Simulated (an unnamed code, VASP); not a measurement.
# One calculation of Ge, two programs

```
Ge
1.0
     0.00000    2.88574    5.11566
     2.63050    0.00000    5.11566
     2.63050    2.88574    0.00000
Ge
4
Direct
  0.78675 0.78675 0.21325
  0.21813 0.21813 0.78187
  0.27351 0.72649 0.27351
  0.72649 0.27351 0.72649
```

Alike in both runs: task single point; functional r2SCAN; k mesh 6 × 6 × 6; occupations fermi-dirac, width 0.1 eV; no spin polarisation.

```csv
,VASP,unnamed code
version,VASP 6.6.1,unnamed code
potentials or method,"VASP PAW PBE potentials, release 64 (Ge_d), cutoff 520 eV","plane waves, PAW"
valence electrons in the cell,56,56
```

|  | VASP | unnamed code | unnamed code less VASP |
| --- | --- | --- | --- |
| rms of the force components (eV/Å) | 0.039 | 0.039 | +0.0002 |

VASP's potentials were made for PBE, not for r2SCAN. Atom by atom the forces differ by 0.002 eV/Å (rms over components).
